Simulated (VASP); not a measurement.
A run of VASP 6.6.1 is set up as follows.

Contents of INCAR:

```
PREC = Accurate
ENCUT = 520
EDIFF = 1E-7
ISMEAR = -1
SIGMA = 0.1
LREAL = Auto
LASPH = True
NELM = 80
ALGO = Normal
ISIF = 2
LWAVE = False
LCHARG = False
GGA = PS
NBANDS = 100
```

KPOINTS

```
Automatic mesh
0
Gamma
  2 2 1
```

POSCAR

```
Pt16CO
1.0
    5.5437170000      0.0000000000      0.0000000000
    2.7718590000      4.8010000000      0.0000000000
    0.0000000000      0.0000000000     20.7896390000
Pt C O
16 1 1
Direct
    0.0000000000      0.0000000000      0.0481008833
    0.5000074860      0.0000000000      0.0481008833
   -0.0000053213      0.5000000000      0.0481008833
    0.5000021646      0.5000000000      0.0481008833
    0.1630267970      0.1662153718      0.1660971602
    0.6744145099      0.1585711310      0.1563326809
    0.1637508226      0.6732347428      0.1632928787
    0.6662822632      0.6639658404      0.1737500108
   -0.1556822486      0.3321807957      0.2790139838
    0.3522185962      0.3336388252      0.2673543297
   -0.1593747422      0.8351176838      0.2773496933
    0.3360659201      0.8397417205      0.2793939808
    0.0116993618      0.0054988544      0.3876161582
    0.5084013511      0.0194334514      0.3869042651
    0.0243779612      0.5014163716      0.3864905976
    0.5028055611      0.4930222870      0.3889100720
    1.4414434269     -0.3546552801      0.8774515036
    1.3871653056     -0.1977921266      0.9313437333
```

Potentials or basis: VASP PAW PBE potentials, release 64 (Pt, C, O).

Command:

```sh
$ cat potpaw_PBE.64/Pt/POTCAR potpaw_PBE.64/C/POTCAR potpaw_PBE.64/O/POTCAR > POTCAR
$ mpirun -np 1 vasp_std > vasp.out
```

(1) Estimate the band gap on the k mesh.

(2) Predict the largest force.

Answers

(1) zero (bands 85 and 86 overlap by 0.45 eV).

(2) 11.362 eV/Å.

Caveat: the k points lie up to 0.65 Å⁻¹ apart; there is no dipole correction, which matters where the two faces differ; the PAW data sets were made with another functional, which shifts forces and pressure a little; spin-orbit coupling is left out, which moves the levels of the heavy elements.

Time and hardware: the PBEsol single point behind this (18 atoms in its input) took 16 min (wall time) on one MPI rank of Intel Xeon Platinum 8375C (Ice Lake). The host was shared with other jobs.
